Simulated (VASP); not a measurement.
A run of VASP 6.6.1 is set up as follows.

The input INCAR:

```
SYSTEM = Ti4C5
PREC = Accurate
ENCUT = 520
EDIFF = 1E-6
ISMEAR = 0
SIGMA = 0.1
LREAL = .False.
LASPH = .True.
NELM = 120
ALGO = Normal
ISIF = 2
LWAVE = .False.
LCHARG = .False.
LDIPOL = .True.
IDIPOL = 3
DIPOL = 0.5 0.5 0.483
GGA = PS
NBANDS = 44
GGA_COMPAT = .False.
NELMDL = -8
```

File KPOINTS:

```
Automatic mesh
0
Gamma
  12 12 1
  0 0 0
```

File POSCAR:

```
Ti4C5
1.0
    3.0603581490      0.0000000000      0.0000000000
   -1.5301790745      2.6503479017      0.0000000000
    0.0000000000      0.0000000000     27.7457018777
C Ti
5 4
Direct
    0.3333333333      0.6666666667      0.3063537566
    0.0000000000      0.0000000000      0.3964135423
    0.6666666667      0.3333333333      0.4864946017
    0.3333333333      0.6666666667      0.5792580209
    0.6666666667      0.8333333334      0.6415865543
    0.6666666667      0.3333333333      0.3513836495
    0.3333333333      0.6666666667      0.4414434351
    0.0000000000      0.0000000000      0.5295768640
    0.6666666667      0.3333333333      0.6163519840
```

Potentials or basis: VASP PAW PBE potentials, release 64 (C, Ti_sv).

Launch:

```sh
$ cat potpaw_PBE.64/C/POTCAR potpaw_PBE.64/Ti_sv/POTCAR > POTCAR
$ mpirun -np 1 vasp_std > vasp.out
```

Q: Estimate the band gap on the k mesh.

A: Zero (bands 34 and 35 overlap by 0.68 eV).

Q: Predict the largest force.

A: 6.402 eV/Å.

Forces on the atoms (eV/Å):
```
C   -0.010 -0.006  1.090
C    0.016  0.009 -0.312
C    0.088  0.051 -0.074
C   -0.049 -0.029 -2.302
C   -1.573 -0.908  6.139
Ti   0.015  0.009 -0.592
Ti   0.022  0.013 -0.060
Ti   0.257  0.148  0.791
Ti   1.236  0.714 -4.680
```

Caveat: the PAW data sets were made with another functional, which shifts forces and pressure a little.

Cost: the PBEsol single point behind this (9 atoms in its input) needed 35 min on one MPI rank of virtual AMD Turin. The host was shared with other jobs, which can slow a run.
